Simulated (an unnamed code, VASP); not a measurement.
## One calculation of TePb, two programs

```xyz
2
Lattice="0.0000 3.3322 3.3322 3.3322 0.0000 3.3322 3.3322 3.3322 0.0000" Properties=species:S:1:pos:R:3 pbc="T T T"
Te    3.3322    3.3322    3.3322
Pb    0.0000    0.0000    0.0000
```

Alike in both runs: task single point; functional r2SCAN; k mesh 8 × 8 × 8; occupations gaussian, width 0.02 eV; no spin polarisation.

|  | VASP | unnamed code |
| --- | --- | --- |
| version | VASP 6.6.1 | unnamed code |
| potentials or method | VASP PAW PBE potentials, release 64 (Te, Pb_d) | scalar-relativistic, plane waves, PAW |
| plane-wave cutoff (eV) | 520 | 500 |
| valence electrons in the cell | 20 | 30 |

```tsv
	VASP	unnamed code	unnamed code less VASP
gap on the k mesh at the Fermi level (eV)	1.20	1.19	-0.003
least direct gap on the mesh (eV)	1.20	1.19	-0.003
pressure (GPa)	-2.2	-2.2	+0.02
```

VASP's potentials were made for PBE, not for r2SCAN. With one functional, cell and mesh, what is left measures potentials, basis and numerics. VASP's potentials hold 20 valence electrons a cell and the unnamed code's 30, so a difference there can come from the potentials and not from the codes.

Neither program's run includes spin-orbit coupling.

How long it took:

- unnamed code: 7.5 s of wall time on 1 thread of an Arm Neoverse V2, started by `dft run input.yaml --threads 1 --pin off --max-ram 2560MiB --backend cpu --events-out ev --progress --plain --runs-dir out`.

Each time is that of a single run on a host shared with other jobs, which can slow it. A run may also have computed things that aren't shown. The unnamed code was a development build.
